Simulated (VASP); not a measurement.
A run of VASP 6.6.1:

Contents of INCAR:

```
PREC = Accurate
ENCUT = 520
EDIFF = 1E-6
ISMEAR = 0
SIGMA = 0.05
LREAL = Auto
LASPH = True
NELM = 60
ALGO = Normal
ISIF = 2
LWAVE = False
LCHARG = False
GGA = PE
NBANDS = 98
KPAR = 2
```

KPOINTS

```
regular mesh
0
Gamma
  1 1 12
```

Contents of POSCAR:

```
Sn11H10
1.0
   18.9000000000      0.0000000000      0.0000000000
    0.0000000000     21.3000000000      0.0000000000
    0.0000000000      0.0000000000      4.7055477920
Sn H
11 10
Direct
    0.5622426957      0.5000000000      0.0000000000
    0.6867280870      0.5781062149      0.0000000000
    0.4377573043      0.6562124297      0.5000000000
    0.4377573043      0.3437875703      0.5000000000
    0.5622426957      0.7343186446      0.5000000000
    0.5622426957      0.4218937851      0.5000000000
    0.6867280870      0.6562124297      0.5000000000
    0.3132719130      0.4218937851      0.5000000000
    0.3132719130      0.5000000000      0.0000000000
    0.4377573043      0.5781062149      0.0000000000
    0.4377573043      0.2656813554      0.0000000000
    0.7610335959      0.5314845030      0.0000000000
    0.3634517954      0.7028341416      0.5000000000
    0.5622426957      0.7809403564      0.2015492816
    0.5622426957      0.7809403564      0.7984507184
    0.6365482046      0.3752720733      0.5000000000
    0.7610335959      0.7028341416      0.5000000000
    0.2389664041      0.3752720733      0.5000000000
    0.2389664041      0.5466217119      0.0000000000
    0.5120628133      0.2190596436      0.0000000000
    0.3634517954      0.2190596436      0.0000000000
```

Potentials or basis: VASP PAW PBE potentials, release 64 (Sn_d, H).

Launch:

```sh
$ cat potpaw_PBE.64/Sn_d/POTCAR potpaw_PBE.64/H/POTCAR > POTCAR
$ mpirun -np 2 vasp_std > vasp.out
```

Hardware: 2 MPI ranks on Intel(R) Xeon(R) 6975P-C (Granite Rapids), with other jobs on the host.

Estimate the wall time of this run.

Run time: 27 min on 2 MPI ranks on Intel(R) Xeon(R) 6975P-C (Granite Rapids), on a shared host, peak memory 1.9 GiB a rank. Counts: scf iterations 27, k points 7.
